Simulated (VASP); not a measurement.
# LiMo (Fm-3m) in VASP: single point with PBE

Aim: the single point of LiMo with PBE.

Everything below comes from runs of VASP 6.6.1. Logs are shortened: lines on timing, memory, paths and dates and some standing lists are left out, and cuts for length are marked.

## 1. The cell of the first run

Symmetry: Fm-3m, No. 225, cubic system. The conventional cell has a = 4.295 Å, b = 4.295 Å, c = 4.295 Å, α = 90.00°, β = 90.00°, γ = 90.00°. Within 2.8 Å of Li (site symmetry m-3m) lie 6 Mo at 2.15 Å. Mo (site symmetry m-3m) has 6 Li at 2.15 Å within 2.8 Å.

## 2. Single point, PBE

The input, POSCAR:

```
LiMo
1.0
    0.0000000000      2.1476280000      2.1476280000
    2.1476280000      0.0000000000      2.1476280000
    2.1476280000      2.1476280000      0.0000000000
Li Mo
1 1
Direct
    0.0000000000      0.0000000000      0.0000000000
    0.5000000000      0.5000000000      0.5000000000
```

The input, INCAR.step1:

```
SYSTEM = LiMo
  ALGO = Normal
  EDIFF = 1E-6
  ENCUT = 650
  GGA = PE
  GGA_COMPAT = .FALSE.
  ISIF = 2
  ISMEAR = -1
  LASPH = .TRUE.
  LCHARG = .TRUE.
  LMAXMIX = 4
  LORBIT = 11
  LREAL = .FALSE.
  LWAVE = .FALSE.
  NBANDS = 16
  NEDOS = 2001
  NELM = 120
  PREC = Accurate
  SIGMA = 0.1
```

The input, KPOINTS.step1:

```
k-points
0
G
  13 13 13
  0 0 0
```

The input, INCAR.step2:

```
SYSTEM = LiMo
  ALGO = Normal
  EDIFF = 1E-6
  ENCUT = 650
  GGA = PE
  GGA_COMPAT = .FALSE.
  ICHARG = 11
  ISIF = 2
  ISMEAR = -5
  LASPH = .TRUE.
  LCHARG = .FALSE.
  LMAXMIX = 4
  LORBIT = 11
  LREAL = .FALSE.
  LWAVE = .FALSE.
  NBANDS = 16
  NEDOS = 1001
  NELM = 120
  PREC = Accurate
  SIGMA = 0.1
```

The input, KPOINTS.step2:

```
k-points
0
G
  20 20 20
  0 0 0
```

Potentials or basis: VASP PAW PBE potentials, release 64 (Li_sv, Mo_sv).

The run is started by

```sh
> cat potpaw_PBE.64/Li_sv/POTCAR potpaw_PBE.64/Mo_sv/POTCAR > POTCAR
> cp INCAR.step1 INCAR
> cp KPOINTS.step1 KPOINTS
> mpirun -np 1 vasp_std > vasp.out
> cp INCAR.step2 INCAR
> cp KPOINTS.step2 KPOINTS
> mpirun -np 1 vasp_std > vasp.out
```

OUTCAR:

```text
SYSTEM = LiMo
   EDIFF = 1E-6
   ENCUT = 650
   GGA = PE
   ICHARG = 11
   ISIF = 2
   ISMEAR = -5
   LASPH = .TRUE.
   LORBIT = 11
   LREAL = .FALSE.
   NELM = 120
   PREC = Accurate

 ion  position               nearest neighbor table
   1  0.000  0.000  0.000-   2 2.15   2 2.15   2 2.15   2 2.15   2 2.15   2 2.15
   2  0.500  0.500  0.500-   1 2.15   1 2.15   1 2.15   1 2.15   1 2.15   1 2.15

  LATTYP: Found a face centered cubic cell.
 ALAT       =     4.2952560000

  Lattice vectors:

 A1 = (   0.0000000000,   2.1476280000,   2.1476280000)
 A2 = (   2.1476280000,   0.0000000000,   2.1476280000)
 A3 = (   2.1476280000,   2.1476280000,   0.0000000000)

Analysis of symmetry for initial positions (statically):
=====================================================================
 Subroutine PRICEL returns:
 Original cell was already a primitive cell.

 Routine SETGRP: Setting up the symmetry group for a
 face centered cubic supercell.

 Subroutine GETGRP returns: Found 48 space group operations
 (whereof 48 operations were pure point group operations)
 out of a pool of 48 trial point group operations.

The static configuration has the point symmetry O_h .

Analysis of symmetry for dynamics (positions and initial velocities):
=====================================================================
 Subroutine PRICEL returns:
 Original cell was already a primitive cell.

 Routine SETGRP: Setting up the symmetry group for a
 face centered cubic supercell.

 Subroutine GETGRP returns: Found 48 space group operations
 (whereof 48 operations were pure point group operations)
 out of a pool of 48 trial point group operations.

The dynamic configuration has the point symmetry O_h .

 Subroutine INISYM returns: Found 48 space group operations
 (whereof 48 operations are pure point group operations),
 and found     1 'primitive' translations

----------------------------------------------------------------------------------------

                                     Primitive cell

  volume of cell :      19.8110

  direct lattice vectors                    reciprocal lattice vectors
     0.000000000  2.147628000  2.147628000    -0.232814994  0.232814994  0.232814994
     2.147628000  0.000000000  2.147628000     0.232814994 -0.232814994  0.232814994
     2.147628000  2.147628000  0.000000000     0.232814994  0.232814994 -0.232814994

  length of vectors
     3.037204645  3.037204645  3.037204645     0.403247398  0.403247398  0.403247398

  position of ions in fractional coordinates (direct lattice)
     0.000000000  0.000000000  0.000000000
     0.500000000  0.500000000  0.500000000

  ion indices of the primitive-cell ions
   primitive index   ion index
                 1           1
                 2           2

----------------------------------------------------------------------------------------

 KPOINTS: k-points

Automatic generation of k-mesh.
 Grid dimensions read from file:
 generate k-points for:   20   20   20

 Generating k-lattice:

  Cartesian coordinates                     Fractional coordinates (reciprocal lattice)
    -0.011640750  0.011640750  0.011640750     0.050000000  0.000000000  0.000000000
     0.011640750 -0.011640750  0.011640750     0.000000000  0.050000000  0.000000000
     0.011640750  0.011640750 -0.011640750     0.000000000  0.000000000  0.050000000

  Length of vectors
     0.020162370  0.020162370  0.020162370

  Shift w.r.t. Gamma in fractional coordinates (k-lattice)
     0.000000000  0.000000000  0.000000000

 TETIRR: Found   1093 inequivalent tetrahedra from    48000

 Subroutine IBZKPT returns following result:
 ===========================================

 Found    256 irreducible k-points:

 Following reciprocal coordinates:
            Coordinates               Weight
  0.000000  0.000000  0.000000      1.000000
  0.050000  0.000000  0.000000      8.000000
  0.100000  0.000000  0.000000      8.000000
  0.150000  0.000000  0.000000      8.000000
  0.200000  0.000000  0.000000      8.000000
  0.250000  0.000000  0.000000      8.000000
[... 16 lines left out ...]
 -0.400000  0.050000  0.000000     24.000000
 -0.350000  0.050000  0.000000     24.000000
 [... further k-points ...]
   k-points           NKPTS =    256   k-points in BZ     NKDIM =    256   number of bands    NBANDS=     16
   number of dos      NEDOS =   1001   number of ions     NIONS =      2
   total plane-waves  NPLWV =  21952
   dimension x,y,z NGX =    28 NGY =   28 NGZ =   28
   dimension x,y,z NGXF=    56 NGYF=   56 NGZF=   56
   ions per type =               1   1
   NGX,Y,Z   is equivalent  to a cutoff of  15.33, 15.33, 15.33 a.u.
   NGXF,Y,Z  is equivalent  to a cutoff of  30.65, 30.65, 30.65 a.u.
 SYSTEM =  LiMo
   PREC   = accura    normal or accurate (medium, high low for compatibility)
   ISTART =      0    job   : 0-new  1-cont  2-samecut
   ICHARG =     11    charge: 1-file 2-atom 10-const
   ISPIN  =      1    spin polarized calculation?
   LNONCOLLINEAR =      F non collinear calculations
   LSORBIT =      F    spin-orbit coupling
   LASPH  =      T    aspherical Exc in radial PAW
   ENCUT  =  650.0 eV  47.77 Ry    6.91 a.u.   6.31  6.31  6.31*2*pi/ulx,y,z
   NELM   =    120;   NELMIN=  2; NELMDL=  0     # of ELM steps
   EDIFF  = 0.1E-05   stopping-criterion for ELM
   LREAL  =      F    real-space projection
   EDIFFG = 0.1E-04   stopping-criterion for IOM
   NSW    =      0    number of steps for IOM
   IBRION =     -1    ionic relax: 0-MD 1-quasi-New 2-CG
   NFREE  =      0    steps in history (QN), initial steepest desc. (CG)
   ISIF   =      2    stress and relaxation
   ISYM   =      2    0-nonsym 1-usesym 2-fastsym
   POTIM  = 0.5000    time-step for ionic-motion
   TEBEG  =    0.0;   TEEND  =   0.0 temperature during run
   PSTRESS=    0.0 pullay stress
   NELECT =      17.0000    total number of electrons
   NUPDOWN=      -1.0000    fix difference up-down
   EMIN   =  10.00;   EMAX   =-10.00  energy-range for DOS
   EFERMI =   0.00;   METHOD = LEGACY
   ISMEAR =    -5;   SIGMA  =   0.10  broadening in eV -4-tet -1-fermi 0-gaus
   EFERMI_NEDOS =   21; number of points for ismear=-14 and -15
   IALGO  =     38    algorithm
   IMIX   =      4    mixing-type and parameters
     AMIX     =   0.40;   BMIX     =  1.00
     AMIX_MAG =   1.60;   BMIX_MAG =  1.00
  volume/ion in A,a.u.               =       9.91        66.85
  Fermi-wavevector in a.u.,A,eV,Ry     =   1.555686  2.939821 32.928282  2.420160
  Thomas-Fermi vector in A             =   2.659591
   LORBIT       =     11    0 simple, 1 ext, 2 COOP (PROOUT), +10 PAW based schemes
   GGA     = PE    functional components
   LHFCALC =     F    Hartree Fock is set to
   AEXX    =    0.0000 exact exchange contribution
   IVDW    =     0    specifies the selected vdW correction
   LEPSILON=     F    determine dielectric tensor
   LRPA    =     F    only Hartree local field effects (RPA)
 non-spin polarized calculation
 Fermi weights with tetrahedron method with Bloechl corrections
  energy-cutoff  :      650.00
  volume of cell :       19.81
 maximum number of plane-waves:       763
 NGX is ok and might be reduce to    28

 number of electron      17.0000001 magnetization

 Free energy of the ion-electron system (eV)
  ---------------------------------------------------
  ext. energy  EPLUGINS =         0.00000000
  ---------------------------------------------------
  free energy    TOTEN  =        -8.80394112 eV

  energy without entropy =       -8.80394112  energy(sigma->0) =       -8.80394112

 E-fermi :  11.2096     XC(G=0): -13.0806

 val. band max:       11.2620495232   @ k =  -0.4500   0.4500   0.0500
 cond. band min:      11.1389790692   @ k =  -0.1000   0.1500   0.0500
 fundamental gap:     -0.1230704540
 Fermi energy:        11.2096070094

 k-point     1 :       0.0000    0.0000    0.0000
  band No.  band energies     occupation
      1     -48.8704      2.00000
      2     -33.6370      2.00000
      3     -22.6561      2.00000
      4     -22.6561      2.00000
      5     -22.6561      2.00000
      6       5.9756      2.00000
[... 8 lines left out ...]
     15      23.0899      0.00000
     16      36.9189      0.00000

 k-point     2 :       0.0500    0.0000    0.0000
  band No.  band energies     occupation
      1     -48.8675      2.00000
      2     -33.6393      2.00000
      3     -22.6703      2.00000
      4     -22.6584      2.00000
      5     -22.6584      2.00000
      6       6.0350      2.00000
[... 8 lines left out ...]
     15      23.2488      0.00000
     16      36.2251      0.00000

 k-point     3 :       0.1000    0.0000    0.0000
  band No.  band energies     occupation
      1     -48.8590      2.00000
      2     -33.6459      2.00000
      3     -22.7114      2.00000
      4     -22.6651      2.00000
      5     -22.6651      2.00000
      6       6.2009      2.00000
[... 8 lines left out ...]
     15      23.6997      0.00000
     16      34.7859      0.00000

 k-point     4 :       0.1500    0.0000    0.0000
  band No.  band energies     occupation
      1     -48.8457      2.00000
      2     -33.6562      2.00000
      3     -22.7750      2.00000
      4     -22.6756      2.00000
      5     -22.6756      2.00000
      6       6.4271      2.00000
[... 8 lines left out ...]
     15      24.3319      0.00000
     16      33.2982      0.00000
[... 324 lines left out ...]
 k-point    22 :      -0.4500    0.0500    0.0000
  band No.  band energies     occupation
      1     -48.7494      2.00000
      2     -33.7297      2.00000
      3     -23.2072      2.00000
      4     -22.7646      2.00000
      5     -22.7501      2.00000
      6       6.2876      2.00000
[... 8 lines left out ...]
     15      26.7098      0.00000
     16      30.1445      0.00000

 k-point    23 :      -0.4000    0.0500    0.0000
  band No.  band energies     occupation
      1     -48.7562      2.00000
      2     -33.7244      2.00000
      3     -23.1773      2.00000
      4     -22.7625      2.00000
      5     -22.7415      2.00000
      6       6.3733      2.00000
[... 8 lines left out ...]
     15      27.4490      0.00000
     16      29.5938      0.00000

 k-point    24 :      -0.3500    0.0500    0.0000
  band No.  band energies     occupation
      1     -48.7681      2.00000
      2     -33.7152      2.00000
      3     -23.1245      2.00000
      4     -22.7557      2.00000
      5     -22.7295      2.00000
      6       6.5139      2.00000
[... 8 lines left out ...]
     15      28.5142      0.00000
     16      28.9911      0.00000

 [... further k-points ...]

------------------------ aborting loop because EDIFF is reached ----------------------------------------

  FORCE on cell =-STRESS in cart. coord.  units (eV):
  Direction    XX          YY          ZZ          XY          YZ          ZX
  --------------------------------------------------------------------------------------
  -------------------------------------------------------------------------------------
  Total        7.6543158      7.6543158      7.6543158      0.0000000     -0.0000000     -0.0000000
  in kB      619.0272809    619.0272809    619.0272809      0.0000000     -0.0000000     -0.0000000
  external PRESSURE =     619.0272809 kB  Pullay stress =       0.0000000 kB

 VOLUME and BASIS-vectors are now :
 -----------------------------------------------------------------------------
  energy-cutoff  :      650.00
  volume of cell :       19.81
      direct lattice vectors                 reciprocal lattice vectors
     0.000000000  2.147628000  2.147628000    -0.232814994  0.232814994  0.232814994
     2.147628000  0.000000000  2.147628000     0.232814994 -0.232814994  0.232814994
     2.147628000  2.147628000  0.000000000     0.232814994  0.232814994 -0.232814994

 POSITION                                       TOTAL-FORCE (eV/Angst)
 -----------------------------------------------------------------------------------
      0.00000      0.00000      0.00000        -0.000000     -0.000000     -0.000000
      2.14763      2.14763      2.14763         0.000000      0.000000      0.000000
 -----------------------------------------------------------------------------------
    total drift:                                0.000000      0.000000      0.000000

  FREE ENERGIE OF THE ION-ELECTRON SYSTEM (eV)
  ---------------------------------------------------
  free  energy   TOTEN  =        -8.8039411247 eV

  energy  without entropy=       -8.8039411247  energy(sigma->0) =       -8.80394112

 total charge

# of ion       s       p       d       tot
------------------------------------------
    1        2.138   0.406   0.000   2.544
    2        2.388   6.151   4.223  12.762
--------------------------------------------------
tot          4.526   6.557   4.223  15.306
```

It took 1.8 min on 1 thread of Intel Xeon (Emerald Rapids), shared host; peak memory 0.23 GiB.

What came out:

- Valence electrons inside the program's atomic spheres: Li 2.54; Mo 12.76

Levels at points of the mesh, in eV from the Fermi level:
```tsv
k point	band 5	band 6	band 7	band 8	band 9	band 10	band 11	band 12	band 13	band 14
(0.00, 0.00, 0.00)	-33.87	-5.23	-0.70	-0.70	-0.70	1.10	1.10	10.86	10.86	10.86
(0.50, 0.00, 0.00)	-33.96	-5.01	-1.75	-1.75	2.34	3.00	3.00	7.19	14.63	15.35
(0.50, 0.50, 0.00)	-34.14	-3.64	-2.40	0.73	2.73	3.74	3.74	6.95	6.95	10.79
```
